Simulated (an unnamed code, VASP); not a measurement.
# One calculation of WC, two programs

```
CELL_PARAMETERS angstrom
2.88428 0.00000 0.00000
-1.44214 2.49786 0.00000
0.00000 0.00000 2.81210
ATOMIC_POSITIONS crystal
W 0.00000 0.00000 0.00000
C 0.66667 0.33333 0.50000
```

Alike in both runs: functional LDA; k mesh 15 × 15 × 12; occupations gaussian, width 0.1 eV; no spin polarisation.

The unnamed code relaxed the structure, and its values are those at the end. VASP's run is a single point on that final structure, the one shown.

```csv
,VASP,unnamed code
version,VASP 6.6.1,unnamed code
potentials or method,"VASP PAW LDA potentials, release 64 (W_sv, C)","scalar-relativistic, plane waves, PAW"
plane-wave cutoff (eV),520,420
valence electrons in the cell,18,18
```

VASP gave:

| Quantity | Value |
| --- | --- |
| gap on the k mesh at the Fermi level (eV) | none |
| pressure (GPa) | 2.6 |

**Question.** What did the unnamed code give for the same quantities?

**Answer.** gap on the k mesh at the Fermi level (eV): none; pressure (GPa): 0.0.

The unnamed code warns that its potentials were made for another functional, while VASP's fit it. LDA's correlation is that of Perdew and Zunger in VASP and of Perdew and Wang (1992) in the unnamed code. A gap of «none» marks a metal or a gap that the smearing closes.

Spin-orbit coupling is off throughout.

Cost of the runs:

|  | unnamed code | VASP |
| --- | --- | --- |
| wall time | 5.1 s | not given |
| run on | 4 threads | 1 core |
| processor | Intel Xeon Platinum 8559C (Emerald Rapids) | AMD EPYC 9R14 (Zen 4) |
| launch command | `dft run input.yaml --threads 4 --pin off --max-ram 10240MiB --backend cpu --events-out ev --progress --plain --runs-dir out` | `mpirun -np 1 vasp_std > vasp.out` |

Each time is that of a single run on a shared host, so it is rough. The unnamed code's time covers its whole relaxation, of 5 steps. The unnamed code was a development build.
